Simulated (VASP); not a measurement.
BaHg, 2 atoms in the cell. Symmetry: Pm-3m, No. 221, cubic system. The conventional cell has a = 4.179 Å, b = 4.179 Å, c = 4.179 Å, α = 90.00°, β = 90.00°, γ = 90.00°. Within 4.8 Å of Ba (site symmetry m-3m) lie 8 Hg at 3.62 Å and 6 Ba at 4.18 Å. Hg (site symmetry m-3m) has 8 Ba at 3.62 Å and 6 Hg at 4.18 Å within 4.8 Å. 

* Program: VASP 6.6.1
* Task: relaxation of cell and atoms
* Functional: LDA
* Potentials or basis: VASP PAW LDA potentials, release 64 (Ba_sv, Hg)
* Cutoff: 500 eV
* k mesh: 6 × 6 × 6
* Occupations: methfessel-paxton, width 0.02 eV
* Spin: no spin polarisation
* Dipole correction: no
* Further INCAR settings: ALGO = Normal; EDIFF = 1e-07; IBRION = 2; EDIFFG = -0.03; NSW = 80; ISIF = 3

Potentials or basis: VASP PAW LDA potentials, release 64 (Ba_sv, Hg).

Launch:

```console
$ cat potpaw_LDA.64/Ba_sv/POTCAR potpaw_LDA.64/Hg/POTCAR > POTCAR
$ mpirun -np 1 vasp_std > vasp.out
```

Hardware: 1 thread of Intel Xeon 8259CL (shared host).

Q: How long does it take, and how much memory?

A: Wall time 54 s on 1 thread of Intel Xeon 8259CL, on a shared host, peak memory 0.17 GiB. Counts: scf iterations 31, k points 20, ion steps 3.
